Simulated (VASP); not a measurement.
A run of VASP 6.6.1 is set up as follows.

INCAR

```
SYSTEM = SiB6
PREC = Accurate ; ENCUT = 500
EDIFF = 1E-6 ; ISMEAR = -1
SIGMA = 0.1 ; LREAL = .False.
LASPH = .True. ; NELM = 120
ALGO = Normal ; ISIF = 2
LWAVE = .False. ; LCHARG = .True.
GGA = RP ; LELF = .True.
LVHAR = .True. ; NBANDS = 20
GGA_COMPAT = .False.
```

File KPOINTS:

```
Automatic mesh
0
Gamma
  4 5 4
  0.5 0.5 0.5
```

File POSCAR:

```
SiB6
1.0
    4.1680249100     -0.0483731400     -0.0941938500
   -0.0483731400      4.0118906500      0.0328021700
   -0.0941938500      0.0328021700      4.1396807400
B Si
6 1
Direct
    0.2137030000      0.5092780000      0.5823710000
    0.5192250000      0.1809230000      0.5181440000
    0.8148630000      0.5001470000      0.5596720000
    0.4887670000      0.8543770000      0.5229840000
    0.5046880000      0.5354760000      0.2309710000
    0.4836610000      0.4785980000      0.7914360000
    0.9765550000      0.9769320000      0.0429900000
```

Potentials or basis: VASP PAW PBE potentials, release 64 (B, Si).

The run is started by

```bash
$ cat potpaw_PBE.64/B/POTCAR potpaw_PBE.64/Si/POTCAR > POTCAR
$ mpirun -np 1 vasp_std > vasp.out
```

Question: Estimate the pressure.

Answer: 19.4 GPa.

Question: Estimate the largest force.

Answer: 15.935 eV/Å.

Question: Predict the band gap on the k mesh.

Answer: 0.47 eV (least direct gap 1.04 eV).

Forces on the atoms (eV/Å):
```
B    -6.167   0.465  -6.321
B     0.532  14.841  -0.734
B    -0.561   0.591  -0.385
B    -0.155 -15.932  -0.254
B    -0.192  -1.043  -1.224
B     7.066   1.750   8.817
Si   -0.523  -0.671   0.101
```

Caveat: the stress differs along the axes, from 10 to 35 GPa; the PAW data sets were made with another functional, which shifts forces and pressure a little; a shifted mesh leaves out Γ, where band edges can lie. A k mesh can miss the band edges.

Time and hardware: the RPBE single point behind this (7 atoms in its input) took 51 s (wall time) on one MPI rank of Intel Xeon 8481C. The host was shared, so the time is rough.
